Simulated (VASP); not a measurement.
Input of a VASP 6.6.1 run:

File INCAR:

```
SYSTEM = ZnSe4
PREC = Accurate ; ENCUT = 500
EDIFF = 1E-6 ; ISMEAR = 0
SIGMA = 0.2 ; LREAL = .False.
LASPH = .True. ; NELM = 120
ALGO = Normal ; ISIF = 2
LWAVE = .False. ; LCHARG = .True.
GGA = PE ; LELF = .True.
LVHAR = .True. ; NBANDS = 26
GGA_COMPAT = .False.
```

The input KPOINTS:

```
regular mesh
0
Gamma
  5 5 5
  0 0 0
```

POSCAR

```
ZnSe4
1.0
   -2.5387726224      2.5387726224      4.2116391713
    2.5387726224     -2.5387726224      4.2116391713
    2.5387726224      2.5387726224     -4.2116391713
Zn Se
1 4
Direct
    0.0000000000      0.0000000000      0.0000000000
    0.6750885211      0.6750885211      0.0000000000
    0.3249114789      0.3249114789      0.0000000000
    0.5000000000      0.0000000000      0.5000000000
    0.0000000000      0.5000000000      0.5000000000
```

Potentials or basis: VASP PAW PBE potentials, release 64 (Zn, Se).

Command:

```sh
$ cat potpaw_PBE.64/Zn/POTCAR potpaw_PBE.64/Se/POTCAR > POTCAR
$ mpirun -np 1 vasp_std > vasp.out
```

**Question.** Estimate the band gap on the k mesh.

**Answer.** Zero (bands 18 and 19 overlap by 1.11 eV).

**Question.** Estimate the pressure.

**Answer.** -0.3 GPa.

**Question.** Predict the largest force.

**Answer.** 0.003 eV/Å.

Forces on the atoms (eV/Å):
```
Zn   0.000  0.000  0.000
Se   0.000  0.000  0.003
Se   0.000  0.000 -0.003
Se   0.000  0.000  0.000
Se   0.000  0.000  0.000
```

The PBE single point behind this (5 atoms in its input) took 74 s of wall time on one MPI rank of Intel Xeon (Emerald Rapids). The host was shared with other jobs.
